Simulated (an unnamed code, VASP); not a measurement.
## Cd4Te3S: VASP beside the unnamed code

The input INCAR:

```
PREC = Accurate ; ENCUT = 500
EDIFF = 1E-6 ; ISMEAR = 0
SIGMA = 0.1 ; LREAL = False
LASPH = True ; NELM = 120
ALGO = Normal ; ISIF = 2
LWAVE = False ; LCHARG = False
GGA = PS ; NBANDS = 46
GGA_COMPAT = False
```

The input KPOINTS:

```
regular mesh
0
Gamma
  4 4 4
```

POSCAR

```
Cd4Te3S
1.0
    0.0000000000     -3.1973235400     -3.1973235400
    3.1973235400      6.3946470700     -3.1973235400
    6.3946470700     -3.1973235400      3.1973235400
Cd Te S
4 3 1
Direct
    0.7500000000      0.5000000000      0.2500000000
    0.5000000000      0.0000000000      0.5000000000
    0.2500000000      0.5000000000      0.7500000000
    0.0000000000      0.0000000000      0.0000000000
    0.9375000000      0.8750000000      0.3125000000
    0.6875000000      0.3750000000      0.5625000000
    0.4375000000      0.8750000000      0.8125000000
    0.1875000000      0.3750000000      0.0625000000
```

Input for the unnamed code:

```yaml
crystal:
  lattice:
    - [0.0, -3.19732354, -3.19732354]
    - [3.19732354, 6.39464707, -3.19732354]
    - [6.39464707, -3.19732354, 3.19732354]
  atoms:
    - { symbol: Cd, position: [0.75, 0.5, 0.25] }
    - { symbol: Cd, position: [0.5, 0.0, 0.5] }
    - { symbol: Cd, position: [0.25, 0.5, 0.75] }
    - { symbol: Cd, position: [0.0, 0.0, 0.0] }
    - { symbol: Te, position: [0.9375, 0.875, 0.3125] }
    - { symbol: Te, position: [0.6875, 0.375, 0.5625] }
    - { symbol: Te, position: [0.4375, 0.875, 0.8125] }
    - { symbol: S, position: [0.1875, 0.375, 0.0625] }
basis:
  ecutwfc: 420
kpoints:
  mp_grid: { grid: [4, 4, 4] }
hamiltonian:
  xc: pbesol
  pseudopotentials: { kind: paw }
scf:
  occupations: { method: gaussian, width: 0.1 }
output:
  forces: true
  stress: true
  eigenvalues: true
```

Alike in both runs: task single point; functional PBEsol; k mesh 4 × 4 × 4; occupations gaussian, width 0.1 eV; no spin polarisation.

```csv
,VASP,unnamed code
version,VASP 6.6.1,unnamed code
potentials or method,"VASP PAW PBE potentials, release 64 (Cd, Te, S)","scalar-relativistic, plane waves, PAW"
plane-wave cutoff (eV),500,420
valence electrons in the cell,72,134
```

|  | VASP | unnamed code | unnamed code less VASP |
| --- | --- | --- | --- |
| gap on the k mesh at the Fermi level (eV) | 0.62 | 0.62 | -0.002 |
| least direct gap on the mesh (eV) | 0.62 | 0.62 | -0.002 |
| pressure (GPa) | -0.6 | -0.8 | -0.18 |
| traceless stress, the component that is largest in VASP (GPa) | 0.18 | 0.17 | -0.001 |
| rms of the force components (eV/Å) | 0.350 | 0.348 | -0.0026 |

VASP's potentials were made for PBE, not for PBEsol. Atom by atom the forces differ by 0.003 eV/Å (rms over components). VASP's potentials hold 72 valence electrons a cell and the unnamed code's 134, so a difference there can come from the potentials and not from the codes.

Spin-orbit coupling is off throughout.

How long it took:

|  | VASP | unnamed code |
| --- | --- | --- |
| wall time | not given | 17 s |
| run on | 1 core | 4 threads |
| processor | virtual AMD Turin | Intel Xeon at 2.5 GHz (Skylake/Cascade Lake) |
| launch command | `mpirun -np 1 vasp_std > vasp.out` | `dft run input.yaml --threads 4 --pin off --max-ram 10240MiB --backend cpu --events-out ev --progress --plain --runs-dir out` |

Each time is that of a single run on a host shared with other jobs, which can slow it. A run may also have computed things that aren't shown. The unnamed code was a development build. These times show the scale of the cost.
